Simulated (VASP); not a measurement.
InP: single point with PBE+D3(BJ)

System: InP, a slab with vacuum.

```
CELL_PARAMETERS angstrom
4.20116 0.00000 0.00000
-2.10058 3.63831 0.00000
0.00000 0.00000 34.63905
ATOMIC_POSITIONS crystal
In 0.33333 0.66667 0.46825
In 0.66667 0.33333 0.53175
P 0.66667 0.33333 0.44719
P 0.33333 0.66667 0.55281
```

| Item | Value |
| --- | --- |
| Program | VASP 6.6.1 |
| Task | single point |
| Functional | PBE |
| Dispersion | D3(BJ) |
| Potentials or basis | VASP PAW PBE potentials, release 64 (In_d, P) |
| Cutoff | 400 eV |
| k mesh | 6 × 6 × 1 |
| Occupations | gaussian, width 0.02 eV |
| Spin | no spin polarisation |

| Property | Result |
| --- | --- |
| Band gap on the k mesh | 0.40 eV |
| Dispersion energy per atom | -0.217 eV |

Levels at points of the mesh, in eV from the valence-band top:
```csv
k point,band 16,band 17,band 18,band 19,band 20,band 21
"(0.00, 0.00, 0.00)",-0.33,0.00,0.00,0.40,1.56,4.18
"(0.50, 0.00, 0.00)",-2.00,-1.08,-0.65,1.60,2.69,2.80
```

Wall time 2.2 min on 1 thread of Intel Xeon 8481C, on a shared host, peak memory 0.47 GiB.

Caveat: semilocal functionals underestimate gaps, and a narrow one can read as zero; spin-orbit coupling is left out, which moves the levels of the heavy elements.
